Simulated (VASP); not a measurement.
Set up this calculation in VASP 6.6.1, as the native input.

* Task: single point
* Functional: PBE
* Potentials or basis: VASP PAW PBE potentials, release 64 (Tb_3, Si, F), 4f in core
* Cutoff: 600 eV
* k mesh: 6 × 6 × 2
* Occupations: gaussian, width 0.1 eV
* Spin: no spin polarisation
* Dipole correction: no
* Further INCAR settings: ALGO = Normal; EDIFF = 1e-06; NBANDS = 30

The structure of Tb3Si2F lies in POSCAR:

```
Tb3Si2F
1.0
    4.3137829300      0.0000000000      0.0000000000
   -2.1568914700      3.7358456000      0.0000000000
    0.0000000000      0.0000000000      8.5103934500
Tb Si F
3 2 1
Direct
    0.0000000000      0.0000000000      0.1798096300
    0.0000000000      0.0000000000      0.8201903700
    0.0000000000      0.0000000000      0.5000000000
    0.3333333300      0.6666666700      0.5000000000
    0.6666666700      0.3333333300      0.5000000000
    0.0000000000      0.0000000000      0.0000000000
```

The cell was generated, and may not be a known phase.

The input as run:

INCAR

```
PREC     = Accurate       # precision mode
ENCUT    = 600            # plane-wave cutoff, eV
EDIFF    = 1E-6           # SCF threshold, eV
ISMEAR   = 0              # smearing method
SIGMA    = 0.1            # smearing width, eV
LREAL    = F              # projectors in reciprocal space
LASPH    = T              # aspherical terms in the spheres
NELM     = 200            # most SCF steps
ALGO     = Normal         # electronic algorithm
ISIF     = 2              # what is computed and relaxed
LWAVE    = F              # write WAVECAR
LCHARG   = T              # write CHGCAR
GGA      = PE             # functional
LELF     = T              # ELF
LVHAR    = T            
NBANDS   = 30             # bands
GGA_COMPAT= F            
LMAXMIX  = 6              # l up to which the mixer works
```

KPOINTS

```
regular mesh
0
Gamma
  6 6 2
```

Potentials or basis: VASP PAW PBE potentials, release 64 (Tb_3, Si, F), 4f in core.

The run is started by

```sh
$ cat potpaw_PBE.64/Tb_3/POTCAR potpaw_PBE.64/Si/POTCAR potpaw_PBE.64/F/POTCAR > POTCAR
$ mpirun -np 1 vasp_std > vasp.out
```

It gave:

```yaml
Pressure: 75.8 GPa
Largest_force: 52.368 eV/Å
Band_gap_on_the_k_mesh: zero (bands 21 and 22 overlap by 0.72 eV)
```

Caveat: the k points lie up to 0.37 Å⁻¹ apart, too coarse for converged energies and pressures of a metal; spin-orbit coupling is left out, which moves the levels of the heavy elements; the 4f electrons are frozen in the core, so they carry no moment and show no levels; the run has no spin polarisation; forces of over 1 eV/Å act on the atoms, so gaps and moduli don't describe the material at rest.

Run time: 40 s on 1 thread of Intel(R) Xeon(R) 6975P-C (Granite Rapids), with other jobs on the host, peak memory 0.32 GiB.
